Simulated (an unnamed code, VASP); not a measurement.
# One calculation of Al3GaN4, two programs

```
Al Ga N
1.0
    -5.03808    0.00000   -0.00006
     0.00000   -3.12495    0.00000
    -0.51039    0.00000   10.82078
Al Ga N
6 2 8
Direct
  0.42895 0.50000 0.70828
  0.47895 0.50000 0.20828
  0.99512 0.50000 0.04210
  0.94512 0.50000 0.54210
  0.91995 0.00000 0.79047
  0.96995 0.00000 0.29047
  0.40473 0.00000 0.95775
  0.45473 0.00000 0.45775
  0.79351 0.00000 0.95781
  0.84351 0.00000 0.45781
  0.80650 0.50000 0.70822
  0.85650 0.50000 0.20822
  0.37009 0.50000 0.04499
  0.32009 0.50000 0.54499
  0.29783 0.00000 0.78758
  0.34783 0.00000 0.28758
```

Alike in both runs: task single point; functional r2SCAN; k mesh 5 × 7 × 2; occupations gaussian, width 0.05 eV; no spin polarisation.

|  | VASP | unnamed code |
| --- | --- | --- |
| version | VASP 6.6.1 | unnamed code |
| potentials or method | VASP PAW PBE potentials, release 64 (Al, Ga_d, N) | scalar-relativistic, plane waves, PAW |
| plane-wave cutoff (eV) | 520 | 500 |
| valence electrons in the cell | 84 | 84 |

```tsv
	VASP	unnamed code	unnamed code less VASP
gap on the k mesh at the Fermi level (eV)	2.93	2.92	-0.011
least direct gap on the mesh (eV)	2.93	2.92	-0.011
pressure (GPa)	1.1	1.1	-0.03
traceless stress, the component that is largest in VASP (GPa)	5.47	5.49	+0.017
rms of the force components (eV/Å)	1.167	1.154	-0.0124
```

VASP's potentials were made for PBE, not for r2SCAN. Atom by atom the forces differ by 0.032 eV/Å (rms over components).

Run times:

|  | VASP | unnamed code |
| --- | --- | --- |
| wall time | not given | 26 s |
| run on | 1 core | 2 threads |
| processor | virtual AMD Turin | Arm Neoverse V1 |
| launch command | `mpirun -np 1 vasp_std > vasp.out` | `dft run input.yaml --threads 2 --pin off --max-ram 5120MiB --backend cpu --events-out ev --progress --plain --runs-dir out` |

Each run was timed once on a shared host, so it is rough. A run may also have computed things that aren't shown. The unnamed code was a development build.
